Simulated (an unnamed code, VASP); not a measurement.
**W2AuN3: VASP beside the unnamed code**

```
W Au N
1.0
     2.98252    0.00000    0.00000
    -1.49126    2.58294    0.00000
     0.00000    0.00000   10.17676
W Au N
2 1 3
Cartesian
  0.0000 1.7220 7.5972
  1.4913 0.8610 2.9124
  0.0000 1.7220 0.7189
  1.4913 0.8610 8.8580
  1.4913 0.8610 6.5424
  0.0000 1.7220 3.9014
```

Change from the starting cell: species swapped into the TeMo2S3 type (P3m1, No. 156).

Alike in both runs: functional PBE; k mesh 5 × 5 × 1; occupations gaussian, width 0.15 eV; no spin polarisation.

The unnamed code relaxed the structure, and its values are those at the end. VASP's run is a single point on that final structure, the one shown.

```csv
,VASP,unnamed code
version,VASP 6.6.1,unnamed code
potentials or method,"VASP PAW PBE potentials, release 64 (W_sv, Au_sv_GW, N)","scalar-relativistic, plane waves, PAW"
plane-wave cutoff (eV),700,420
valence electrons in the cell,62,62
```

|  | VASP | unnamed code | unnamed code less VASP |
| --- | --- | --- | --- |
| gap on the k mesh at the Fermi level (eV) | none | none | - |
| pressure (GPa) | 1.1 | 0.2 | -0.85 |
| rms of the force components (eV/Å) | 0.061 | 0.024 | -0.0372 |

A gap of «none» marks a metal or a gap that the smearing closes. The functional is the same, so the differences come from potentials, cutoffs and numerics.

The k mesh is coarse, so the values compare programs but aren't converged. Neither program's run includes spin-orbit coupling.

How long it took:

- unnamed code: 23 s of wall time on 1 thread of an Arm Neoverse V1, started by `dft run input.yaml --threads 1 --pin off --max-ram 2560MiB --backend cpu --events-out ev --progress --plain --runs-dir out`.

Each time is that of a single run on a shared host, so it is rough. The unnamed code's time covers its whole relaxation, of 10 steps. The unnamed code was a development build.
